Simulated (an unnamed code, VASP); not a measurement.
**Two plane-wave programs on AlP**

```
Al P
1.0
     0.00000    2.71693    2.71693
     2.71693    0.00000    2.71693
     2.71693    2.71693    0.00000
Al P
1 1
Direct
  0.00000 0.00000 0.00000
  0.75000 0.75000 0.75000
```

Alike in both runs: functional LDA; k mesh 12 × 12 × 12; occupations fermi-dirac, width 0.1 eV; no spin polarisation.

The unnamed code relaxed the structure, and its values are those at the end. VASP's run is a single point on that final structure, the one shown.

|  | VASP | unnamed code |
| --- | --- | --- |
| version | VASP 6.6.1 | unnamed code |
| potentials or method | VASP PAW LDA potentials, release 64 (Al, P) | PAW with the unnamed code's default frozen-core files, scalar-relativistic |
| plane-wave cutoff (eV) | 500 | 420 |
| valence electrons in the cell | 8 | 8 |

```tsv
	VASP	unnamed code	unnamed code less VASP
pressure (GPa)	0.1	0.0	-0.05
```

LDA's correlation is that of Perdew and Zunger in VASP and of Perdew and Wang (1992) in the unnamed code.

Cost of the runs:

|  | unnamed code | VASP |
| --- | --- | --- |
| wall time | 6.7 s | not given |
| run on | 1 thread | 1 core |
| processor | Arm Neoverse V2 | Intel Xeon 8259CL |
| launch command | `dft run input.yaml --threads 1 --pin off --max-ram 3072MiB --backend cpu --events-out ev --progress --plain --runs-dir out` | `mpirun -np 1 vasp_std > vasp.out` |

Each time is that of a single run on a shared host, so it is rough. The unnamed code's time covers its whole relaxation, of 4 steps. The unnamed code was a development build.
